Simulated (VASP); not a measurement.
## Pb3O2: relaxation of cell and atoms with PBE

Crystal: Pb3O2.

```xyz
5
Lattice="4.2747 0.0000 0.0000 -2.1374 3.7020 0.0000 0.0000 0.0000 6.6508" Properties=species:S:1:pos:R:3 pbc="T T T"
Pb    0.0000    0.0000    0.0000
Pb    0.0000    2.4680    4.2898
Pb    2.1374    1.2340    2.3610
O     0.0000    2.4680    1.6294
O     2.1374    1.2340    5.0213
```

* Program: VASP 6.6.1
* Task: relaxation of cell and atoms
* Functional: PBE
* Potentials or basis: VASP PAW PBE potentials, release 64 (Pb_d, O)
* Cutoff: 600 eV
* k mesh: 6 × 6 × 4
* Occupations: gaussian, width 0.1 eV
* Spin: no spin polarisation
* Dipole correction: no
* Further INCAR settings: ALGO = Normal; EDIFF = 1e-06; IBRION = 2; EDIFFG = -0.04; NSW = 90; ISIF = 3

```json
{
 "Relaxed volume": "20.64 Å³/atom",
 "Relaxed cell": "a = 3.639 Å, b = 3.639 Å, c = 9.002 Å, α = 90.00°, β = 90.00°, γ = 120.00°",
 "Space group after relaxing (to 0.1 Å)": "P-3m1 (No. 164)",
 "Energy gained by relaxing": "300.7 meV/atom",
 "Ionic steps": "22",
 "Pressure after relaxing": "0.1 GPa",
 "Largest force after relaxing": "0.027 eV/Å",
 "Band gap on the k mesh": "zero (bands 27 and 28 overlap by 1.20 eV)"
}
```

Forces on the atoms (eV/Å):
```
Pb   0.000  0.000  0.000
Pb   0.000  0.000  0.027
Pb   0.000  0.000 -0.027
O    0.000  0.000 -0.026
O    0.000  0.000  0.026
```

Stress tensor (GPa, compression positive):
```
0.02 0.00 0.00
0.00 0.02 0.00
0.00 0.00 0.25
```

Step by step:
| step | energy change (eV) | largest force (eV/Å) | pressure (GPa) | volume (Å³) |
| --- | --- | --- | --- | --- |
| 1 | 0.0000 | 0.7335 | 3.38 | 105.25 |
| 2 | -0.1795 | 0.4159 | -1.26 | 112.12 |
| 3 | -0.1959 | 0.3272 | -2.87 | 115.31 |
| 4 | -0.3643 | 0.3645 | -2.95 | 115.18 |
| 5 | -0.8270 | 0.5227 | -1.89 | 113.93 |
| 6 | -0.8588 | 1.5838 | 6.14 | 107.85 |
| 7 | -1.0607 | 0.8663 | 1.62 | 111.22 |
| 8 | -1.1697 | 0.5221 | -2.08 | 115.98 |
| 9 | -1.1728 | 0.5839 | -1.51 | 115.29 |
| 10 | -1.2648 | 0.5428 | -0.84 | 111.86 |
| 11 | -1.3410 | 0.5618 | 0.07 | 107.44 |
| 12 | -1.3685 | 0.3490 | 2.71 | 98.75 |
| 13 | -1.3909 | 0.5540 | 1.07 | 103.19 |
| 14 | -1.4689 | 0.1185 | -1.03 | 103.73 |
| 15 | -1.4709 | 0.1307 | -1.35 | 103.83 |
| 16 | -1.4793 | 0.2121 | 1.69 | 100.24 |
| 17 | -1.4911 | 0.1614 | 0.31 | 101.77 |
| 18 | -1.4981 | 0.1249 | 0.08 | 102.46 |
| 19 | -1.5024 | 0.0816 | -0.27 | 103.49 |
| 20 | -1.5025 | 0.0782 | -0.29 | 103.59 |
| 21 | -1.5024 | 0.0328 | 0.50 | 102.82 |
| 22 | -1.5033 | 0.0268 | 0.10 | 103.21 |

Final structure:
```xyz
5
Lattice="3.6386 0.0000 0.0000 -1.8193 3.1511 0.0000 0.0000 0.0000 9.0016" Properties=species:S:1:pos:R:3 pbc="T T T"
Pb    0.0000    0.0000    0.0000
Pb    0.0000    2.1007    5.9350
Pb    1.8193    1.0504    3.0666
O     0.0000    2.1007    1.6340
O     1.8193    1.0504    7.3676
```

Levels at points of the mesh, in eV from the Fermi level:
| k point | band 24 | band 25 | band 26 | band 27 | band 28 | band 29 | band 30 | band 31 |
| --- | --- | --- | --- | --- | --- | --- | --- | --- |
| (0.00, 0.00, 0.00) | -3.22 | -3.08 | -2.82 | 0.57 | 0.75 | 4.83 | 4.83 | 5.05 |
| (0.50, 0.00, 0.00) | -3.87 | -3.57 | -2.26 | -1.06 | -0.63 | 1.05 | 2.65 | 2.81 |
| (0.00, 0.00, 0.50) | -3.21 | -3.21 | -1.78 | -1.36 | 3.89 | 4.20 | 4.43 | 4.43 |
| (0.50, 0.00, 0.50) | -3.77 | -3.63 | -2.31 | -2.17 | 0.31 | 1.53 | 2.29 | 3.00 |

Wall time 12 min on 1 thread of AMD EPYC 9R45 96-Core Processor (Zen 5), on a shared host, peak memory 0.28 GiB.

Caveat: a cell axis changed by over 15 % at a fixed basis, so the end point is rough; spin-orbit coupling is left out, which moves the levels of the heavy elements.
